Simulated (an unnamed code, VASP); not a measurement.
# One calculation of SrO, two programs

The input POSCAR:

```
SrO
1.0
    0.0385470000      2.5698000000      2.5698000000
    2.5698000000      0.0385470000      2.5698000000
    2.6083470000      2.6083470000      0.0000000000
Sr O
1 1
Direct
    0.0000000000      0.0000000000      0.0000000000
    0.5000000000      0.5000000000      0.5000000000
```

File INCAR.step1:

```
  PREC = Accurate
  ENCUT = 520
  ISMEAR = 0
  SIGMA = 0.05
  LREAL = F
  LASPH = T
  NELM = 100
  NBANDS = 15
  GGA = PE
  ALGO = Normal
  EDIFF = 1E-4
  LWAVE = T
  LCHARG = F
```

INCAR.step2

```
  PREC = Accurate
  ENCUT = 520
  EDIFF = 1E-6
  ISMEAR = 0
  SIGMA = 0.05
  LREAL = F
  LASPH = T
  NELM = 100
  ALGO = Normal
  ISIF = 2
  LWAVE = F
  LCHARG = F
  METAGGA = R2SCAN
  LMIXTAU = T
  NBANDS = 15
  ISTART = 1
```

File KPOINTS:

```
regular mesh
0
Gamma
  8 8 8
```

Input for the unnamed code:

```yaml
crystal:
  lattice:
    - [0.038547, 2.5698, 2.5698]
    - [2.5698, 0.038547, 2.5698]
    - [2.608347, 2.608347, 0.0]
  atoms:
    - { symbol: Sr, position: [0.0, 0.0, 0.0] }
    - { symbol: O, position: [0.5, 0.5, 0.5] }
basis:
  ecutwfc: 500
kpoints:
  mp_grid: { grid: [8, 8, 8] }
hamiltonian:
  xc: r2scan
scf:
  occupations: { method: gaussian, width: 0.05 }
output:
  forces: true
  stress: true
  eigenvalues: true
```

Change from the starting cell: strain +0.0300 x Voigt [0, 0, 0, 0, 0, 1], atoms carried along.

Alike in both runs: task single point; functional r2SCAN; k mesh 8 × 8 × 8; occupations gaussian, width 0.05 eV; no spin polarisation.

|  | VASP | unnamed code |
| --- | --- | --- |
| version | VASP 6.6.1 | unnamed code |
| potentials or method | VASP PAW PBE potentials, release 64 (Sr_sv, O) | scalar-relativistic, plane waves, PAW |
| plane-wave cutoff (eV) | 520 | 500 |
| valence electrons in the cell | 16 | 16 |

|  | VASP | unnamed code | unnamed code less VASP |
| --- | --- | --- | --- |
| gap on the k mesh at the Fermi level (eV) | 3.70 | 3.76 | +0.053 |
| least direct gap on the mesh (eV) | 3.78 | 3.83 | +0.042 |
| pressure (GPa) | 1.7 | 1.1 | -0.55 |
| traceless stress, the component that is largest in VASP (GPa) | -1.66 | -1.66 | -0.002 |

VASP's potentials were made for PBE, not for r2SCAN.

Time and hardware:

|  | unnamed code | VASP |
| --- | --- | --- |
| wall time | 5 s | not given |
| run on | 1 thread | 1 core |
| processor | Arm Neoverse V2 | AMD EPYC 9R45 (Zen 5) |
| launch command | `dft run input.yaml --threads 1 --pin off --max-ram 2560MiB --backend cpu --events-out ev --progress --plain --runs-dir out` | `mpirun -np 1 vasp_std > vasp.out` |

Each time is that of a single run on a shared host, so it is rough. A run may also have computed things that aren't shown. The unnamed code was a development build.
